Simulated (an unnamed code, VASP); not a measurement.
MgZr2N in VASP and in the unnamed code

```xyz
4
Lattice="3.9208 0.0000 0.0000 -1.9604 3.3955 0.0000 0.0000 0.0000 4.8204" Properties=species:S:1:pos:R:3 pbc="T T T"
Mg    0.0000    0.0000    0.3015
Zr    0.0000    2.2637    0.5697
Zr    1.9604    1.1318    0.5697
N     0.0000    0.0000    3.3758
```

Alike in both runs: task relaxation of cell and atoms; functional PBE; k mesh 6 × 6 × 4; occupations gaussian, width 0.1 eV; no spin polarisation.

```csv
,VASP,unnamed code
version,VASP 6.6.1,unnamed code
potentials or method,"VASP PAW PBE potentials, release 64 (Mg, Zr_sv, N), cutoff 600 eV","scalar-relativistic, plane waves, PAW"
valence electrons in the cell,31,39
```

VASP gave:

```
gap on the k mesh at the Fermi level, each at its own relaxed structure (eV) : none
relaxed volume (Å³/atom)                                                     : 21.43
relaxed cell length with the largest relative difference (Å)                 : 5.120
```

**Question.** Which values does the unnamed code return?

**Answer.** gap on the k mesh at the Fermi level, each at its own relaxed structure (eV): none; relaxed volume (Å³/atom): 17.78; relaxed cell length with the largest relative difference (Å): 4.588.

A gap of «none» marks a metal or a gap that the smearing closes. One of these differences is far larger than is usual between the two programs; its cause wasn't traced. VASP's potentials hold 31 valence electrons a cell and the unnamed code's 39, so a difference there can come from the potentials and not from the codes.

Noted on VASP's run: the volume moved by over 15 %.

Run times:

|  | VASP | unnamed code |
| --- | --- | --- |
| wall time | not given | 70 s |
| run on | 1 core | 1 thread |
| processor | Intel Xeon 6975P-C (Granite Rapids) | Arm Neoverse V1 |
| launch command | `mpirun -np 1 vasp_std > vasp.out` | `dft run input.yaml --threads 1 --pin off --max-ram 2560MiB --backend cpu --events-out ev --progress --plain --runs-dir out` |

Each run was timed once on a shared host, so it is rough. The unnamed code's time covers its whole relaxation, of 18 steps. The unnamed code was a development build. These times show the scale of the cost.
